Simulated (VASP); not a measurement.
ScTl2PtN3: single point with PBE

ScTl2PtN3:

```xyz
7
Lattice="2.8366 -1.6373 0.0063 2.8366 1.6373 0.0063 -0.2433 0.0000 12.1388" Properties=species:S:1:pos:R:3 pbc="T T T"
Sc    5.3044    0.0000    4.7734
Tl    5.2023    0.0000   10.5064
Tl    1.5296    0.0000    1.9478
Pt    3.4085    0.0000    7.2258
N     3.4154    0.0000    3.7493
N     1.5184    0.0000    6.1890
N     5.2974    0.0000    8.1532
```

```json
{
  "Program": "VASP 6.6.1",
  "Task": "single point",
  "Functional": "PBE",
  "Potentials or basis": "VASP PAW PBE potentials, release 64 (Sc_sv, Tl_d, Pt, N)",
  "Cutoff": "520 eV",
  "k mesh": "12 × 12 × 4",
  "Occupations": "gaussian, width 0.1 eV",
  "Spin": "no spin polarisation"
}
```

The pressure is 1.2 GPa. The largest force is 0.060 eV/Å. The band gap on the k mesh is zero (bands 31 and 32 overlap by 0.62 eV).

Forces in eV/Å, atoms in the order of the input:
```
Sc   0.000  0.000  0.040
Tl  -0.001  0.000  0.009
Tl   0.000  0.000 -0.015
Pt  -0.002  0.000 -0.013
N    0.000  0.000 -0.060
N    0.003  0.000  0.039
N    0.000  0.000 -0.001
```

Stress tensor (GPa, compression positive):
```
 1.25  0.00 -0.01
 0.00  1.26  0.00
-0.01  0.00  1.15
```

Levels at points of the mesh, in eV from the Fermi level:
| k point | band 29 | band 30 | band 31 | band 32 | band 33 | band 34 |
| --- | --- | --- | --- | --- | --- | --- |
| (0.00, 0.00, 0.00) | -0.61 | -0.59 | -0.59 | 1.99 | 3.43 | 3.44 |
| (0.50, 0.00, 0.00) | -1.38 | -1.20 | -1.06 | -0.23 | 1.49 | 2.36 |
| (0.50, 0.50, 0.00) | -1.32 | -1.20 | -1.05 | -0.31 | 1.49 | 2.39 |
| (0.00, 0.00, 0.50) | -0.59 | -0.59 | -0.44 | 2.28 | 3.43 | 3.44 |
| (0.50, 0.00, 0.50) | -1.31 | -1.20 | -0.95 | -0.41 | 1.51 | 2.45 |
| (0.50, 0.50, 0.50) | -1.21 | -1.20 | -0.96 | -0.48 | 1.51 | 2.45 |

It took 7.4 min on 1 thread of Intel(R) Xeon(R) 6975P-C (Granite Rapids), with other jobs on the host, peak memory 0.76 GiB.

Caveat: spin-orbit coupling is left out, which moves the levels of the heavy elements.
